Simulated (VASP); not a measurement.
Crystal: FeSi.

```
Fe Si
1.0
     4.55070    0.00000    0.00000
     0.00000    4.55070    0.00000
     0.00000    0.00000    4.55070
Fe Si
4 4
Direct
  0.13652 0.13652 0.13652
  0.36348 0.86348 0.63652
  0.63652 0.36348 0.86348
  0.86348 0.63652 0.36348
  0.84240 0.84240 0.84240
  0.65760 0.15760 0.34240
  0.34240 0.65760 0.15760
  0.15760 0.34240 0.65760
```

Base run:

| Item | Value |
| --- | --- |
| Program | VASP 6.6.1 |
| Functional | PBE |
| Potentials or basis | VASP PAW PBE potentials, release 64 (Fe, Si) |
| Cutoff | 600 eV |
| k mesh | 7 × 7 × 7 |
| Occupations | fermi-dirac, width 0.05 eV |
| Spin | collinear spin, ferromagnetic start |
| Starting moments | [4.0, 4.0, 4.0, 4.0, 0.0, 0.0, 0.0, 0.0] μB |

Its results: pressure -10.3 GPa; net moment 3.75 μB per cell; site moments Fe +1.03; Si -0.05 μB; largest force 0.096 eV/Å.

**Question.** The run is repeated on the same cell with these changes: functional from PBE to r2SCAN; cutoff from 600 eV to 660 eV. What comes out?

**Answer.** Pressure -13.6 GPa; net moment 4.73 μB per cell; site moments Fe +1.40; Si -0.09 μB; largest force 0.204 eV/Å.

Caveats: the cell stands under tension; the PAW data sets were made with another functional, which shifts forces and pressure a little (at least some runs).

Wall-clock times with 8 atoms in the input: PBE single point, 3.2 min; r2SCAN single point, 13 min. They ran on one MPI rank of virtual AMD Turin. Launch command: `mpirun -np 1 vasp_std > vasp.out`. Each time covers all that its run computed. The hosts were shared with other jobs.
